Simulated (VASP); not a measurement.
# GaAs (F-43m) in VASP: single point with LDA

Aim: the single point of GaAs with LDA.

Program: VASP 6.6.1. These are calculated values, not measurements. Logs are shortened: lines on timing, memory, paths and dates and some standing lists are left out, and cuts for length are marked.

**1. The cell of the first run**

The structure is cubic, space group F-43m (No. 216). Conventional cell: a = 5.603 Å, b = 5.603 Å, c = 5.603 Å, α = 90.00°, β = 90.00°, γ = 90.00°. Ga (site symmetry -43m) has 4 As at 2.43 Å within 3.2 Å. As (site symmetry -43m) has 4 Ga at 2.43 Å within 3.2 Å.

**2. Single point, LDA**

File INCAR:

```
SYSTEM = GaAs
  PREC = Accurate
  ENCUT = 500
  EDIFF = 1E-6
  ISMEAR = 0
  SIGMA = 0.02
  LREAL = .False.
  LASPH = .True.
  NELM = 120
  ALGO = Normal
  ISIF = 2
  LWAVE = .False.
  LCHARG = .False.
  GGA = CA
  NBANDS = 16
  GGA_COMPAT = .False.
```

File KPOINTS:

```
regular mesh
0
Gamma
  12 12 12
  0 0 0
```

File POSCAR:

```
GaAs
1.0
    0.0000000000      2.8014110584      2.8014110584
    2.8014110584      0.0000000000      2.8014110584
    2.8014110584      2.8014110584      0.0000000000
Ga As
1 1
Direct
    0.0000000000      0.0000000000      0.0000000000
    0.2500000000      0.2500000000      0.2500000000
```

Potentials or basis: VASP PAW LDA potentials, release 64 (Ga_d, As).

Started as:

```bash
> cat potpaw_LDA.64/Ga_d/POTCAR potpaw_LDA.64/As/POTCAR > POTCAR
> mpirun -np 1 vasp_std > vasp.out
```

OUTCAR:

```text
SYSTEM = GaAs
   PREC = Accurate
   ENCUT = 500
   EDIFF = 1E-6
   ISMEAR = 0
   LREAL = .False.
   LASPH = .True.
   NELM = 120
   ISIF = 2
   GGA = CA

 ion  position               nearest neighbor table
   1  0.000  0.000  0.000-   2 2.43   2 2.43   2 2.43   2 2.43
   2  0.250  0.250  0.250-   1 2.43   1 2.43   1 2.43   1 2.43

  LATTYP: Found a face centered cubic cell.
 ALAT       =     5.6028221168

  Lattice vectors:

 A1 = (   0.0000000000,   2.8014110584,   2.8014110584)
 A2 = (   2.8014110584,   0.0000000000,   2.8014110584)
 A3 = (   2.8014110584,   2.8014110584,   0.0000000000)

Analysis of symmetry for initial positions (statically):
=====================================================================
 Subroutine PRICEL returns:
 Original cell was already a primitive cell.

 Routine SETGRP: Setting up the symmetry group for a
 face centered cubic supercell.

 Subroutine GETGRP returns: Found 24 space group operations
 (whereof 24 operations were pure point group operations)
 out of a pool of 48 trial point group operations.

The static configuration has the point symmetry T_d .

Analysis of symmetry for dynamics (positions and initial velocities):
=====================================================================
 Subroutine PRICEL returns:
 Original cell was already a primitive cell.

 Routine SETGRP: Setting up the symmetry group for a
 face centered cubic supercell.

 Subroutine GETGRP returns: Found 24 space group operations
 (whereof 24 operations were pure point group operations)
 out of a pool of 48 trial point group operations.

The dynamic configuration has the point symmetry T_d .

 Subroutine INISYM returns: Found 24 space group operations
 (whereof 24 operations are pure point group operations),
 and found     1 'primitive' translations

----------------------------------------------------------------------------------------

                                     Primitive cell

  volume of cell :      43.9704

  direct lattice vectors                    reciprocal lattice vectors
     0.000000000  2.801411058  2.801411058    -0.178481483  0.178481483  0.178481483
     2.801411058  0.000000000  2.801411058     0.178481483 -0.178481483  0.178481483
     2.801411058  2.801411058  0.000000000     0.178481483  0.178481483 -0.178481483

  length of vectors
     3.961793513  3.961793513  3.961793513     0.309138997  0.309138997  0.309138997

  position of ions in fractional coordinates (direct lattice)
[... 79 lines left out ...]
   EDIFF  = 0.1E-05   stopping-criterion for ELM
   LREAL  =      F    real-space projection
   EDIFFG = 0.1E-04   stopping-criterion for IOM
   NSW    =      0    number of steps for IOM
   IBRION =     -1    ionic relax: 0-MD 1-quasi-New 2-CG
   NFREE  =      0    steps in history (QN), initial steepest desc. (CG)
   ISIF   =      2    stress and relaxation
   ISYM   =      2    0-nonsym 1-usesym 2-fastsym
   POTIM  = 0.5000    time-step for ionic-motion
   TEBEG  =    0.0;   TEEND  =   0.0 temperature during run
   PSTRESS=    0.0 pullay stress
   NELECT =      18.0000    total number of electrons
   NUPDOWN=      -1.0000    fix difference up-down
   EMIN   =  10.00;   EMAX   =-10.00  energy-range for DOS
   EFERMI =   0.00;   METHOD = LEGACY
   ISMEAR =     0;   SIGMA  =   0.02  broadening in eV -4-tet -1-fermi 0-gaus
   EFERMI_NEDOS =   21; number of points for ismear=-14 and -15
   IALGO  =     38    algorithm
   IMIX   =      4    mixing-type and parameters
     AMIX     =   0.40;   BMIX     =  1.00
     AMIX_MAG =   1.60;   BMIX_MAG =  1.00
  volume/ion in A,a.u.               =      21.99       148.36
  Fermi-wavevector in a.u.,A,eV,Ry     =   1.215567  2.297088 20.104004  1.477603
  Thomas-Fermi vector in A             =   2.350950
   LORBIT       =      0    0 simple, 1 ext, 2 COOP (PROOUT), +10 PAW based schemes
   GGA     = CA    functional components
   LHFCALC =     F    Hartree Fock is set to
   AEXX    =    0.0000 exact exchange contribution
   IVDW    =     0    specifies the selected vdW correction
   LEPSILON=     F    determine dielectric tensor
   LRPA    =     F    only Hartree local field effects (RPA)
 non-spin polarized calculation
 Gauss-broadening in eV      SIGMA  =   0.02
  energy-cutoff  :      500.00
  volume of cell :       43.97
 maximum number of plane-waves:      1139
 NGX is ok and might be reduce to    30

 number of electron      18.0000013 magnetization

 Free energy of the ion-electron system (eV)
  ---------------------------------------------------
  ext. energy  EPLUGINS =         0.00000000
  ---------------------------------------------------
  free energy    TOTEN  =        -9.64194340 eV

  energy without entropy =       -9.64194340  energy(sigma->0) =       -9.64194340

 E-fermi :   4.2169     XC(G=0): -10.0327

 val. band max:        4.0624768760   @ k =   0.0000   0.0000   0.0000
 cond. band min:       4.6001533207   @ k =   0.0000   0.0000   0.0000
 fundamental gap:      0.5376764446
 Fermi energy:         4.2169072276

 k-point     1 :       0.0000    0.0000    0.0000
  band No.  band energies     occupation
      1     -10.9161      2.00000
      2     -10.9161      2.00000
      3     -10.9161      2.00000
      4     -10.8311      2.00000
      5     -10.8311      2.00000
      6      -8.8995      2.00000
[... 433 lines left out ...]
      3     -10.8873      2.00000
      4     -10.8322      2.00000
      5     -10.8282      2.00000
      6      -6.8541      2.00000
[... 8 lines left out ...]
     15      14.4923      0.00000
     16      15.1681      0.00000

 [... further k-points ...]

------------------------ aborting loop because EDIFF is reached ----------------------------------------

  FORCE on cell =-STRESS in cart. coord.  units (eV):
  Direction    XX          YY          ZZ          XY          YZ          ZX
  --------------------------------------------------------------------------------------
  -------------------------------------------------------------------------------------
  Total        0.0911762      0.0911762      0.0911762     -0.0000000      0.0000000     -0.0000000
  in kB        3.3222432      3.3222432      3.3222432     -0.0000000      0.0000000     -0.0000000
  external PRESSURE =       3.3222432 kB  Pullay stress =       0.0000000 kB

 VOLUME and BASIS-vectors are now :
 -----------------------------------------------------------------------------
  energy-cutoff  :      500.00
  volume of cell :       43.97
      direct lattice vectors                 reciprocal lattice vectors
     0.000000000  2.801411058  2.801411058    -0.178481483  0.178481483  0.178481483
     2.801411058  0.000000000  2.801411058     0.178481483 -0.178481483  0.178481483
     2.801411058  2.801411058  0.000000000     0.178481483  0.178481483 -0.178481483

 POSITION                                       TOTAL-FORCE (eV/Angst)
 -----------------------------------------------------------------------------------
      0.00000      0.00000      0.00000        -0.000000     -0.000000     -0.000000
      1.40071      1.40071      1.40071         0.000000      0.000000      0.000000
 -----------------------------------------------------------------------------------
    total drift:                               -0.000000     -0.000000     -0.000000

  FREE ENERGIE OF THE ION-ELECTRON SYSTEM (eV)
  ---------------------------------------------------
  free  energy   TOTEN  =        -9.6419434037 eV

  energy  without entropy=       -9.6419434037  energy(sigma->0) =       -9.64194340
```

stdout:

```text
POSCAR found type information on POSCAR GaAs
 POSCAR found :  2 types and       2 ions
 scaLAPACK will be used
 LDA part: xc-table for (Slater(with rela. corr.)+CA(PZ))
 , standard interpolation
 POSCAR, INCAR and KPOINTS ok, starting setup
 FFT: planning ... GRIDC
 FFT: planning ... GRID_SOFT
 FFT: planning ... GRID
 WAVECAR not read
 entering main loop
```

Run time: 30 s. Hardware: 1 thread of Intel Xeon 8481C, shared host; peak memory 0.18 GiB.

Results:

- Free energy: -9.6419 eV
- Pressure: 0.3 GPa
- Band gap on the k mesh: 0.54 eV

Caveat: semilocal functionals underestimate gaps, and a narrow one can read as zero.
